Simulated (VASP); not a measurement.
Ge: single point with PBE+D3(BJ)

Crystal: Ge.

```
Ge
1.0
     0.00000    2.84000    2.84000
     2.84000    0.00000    2.84000
     2.84000    2.84000    0.00000
Ge
2
Direct
  0.00000 0.00000 0.00000
  0.25000 0.25000 0.25000
```

```
Program             : VASP 6.6.1
Task                : single point
Functional          : PBE
Dispersion          : D3(BJ)
Potentials or basis : VASP PAW PBE potentials, release 64 (Ge_d)
Cutoff              : 500 eV
k mesh              : 6 × 6 × 6
Occupations         : gaussian, width 0.1 eV
Spin                : no spin polarisation
```

```yaml
Pressure: 0.6 GPa
Band_gap_on_the_k_mesh: zero (filled and empty bands touch)
Dispersion_energy_per_atom: -0.294 eV
```

Levels at points of the mesh, in eV from the Fermi level:
```
           k point  band 12  band 13  band 14  band 15  band 16  band 17
(0.00, 0.00, 0.00)    -0.10    -0.03    -0.03    -0.03     2.52     2.52
(0.50, 0.00, 0.00)    -7.57    -1.41    -1.41     0.12     3.71     3.71
(0.50, 0.50, 0.00)    -8.87    -3.06    -3.06     0.74     0.74     9.39
```

Wall time 15 s on 1 thread of Intel(R) Xeon(R) Processor (Emerald Rapids), on a shared host, peak memory 0.16 GiB.

Caveat: semilocal functionals underestimate gaps, and a narrow one can read as zero.
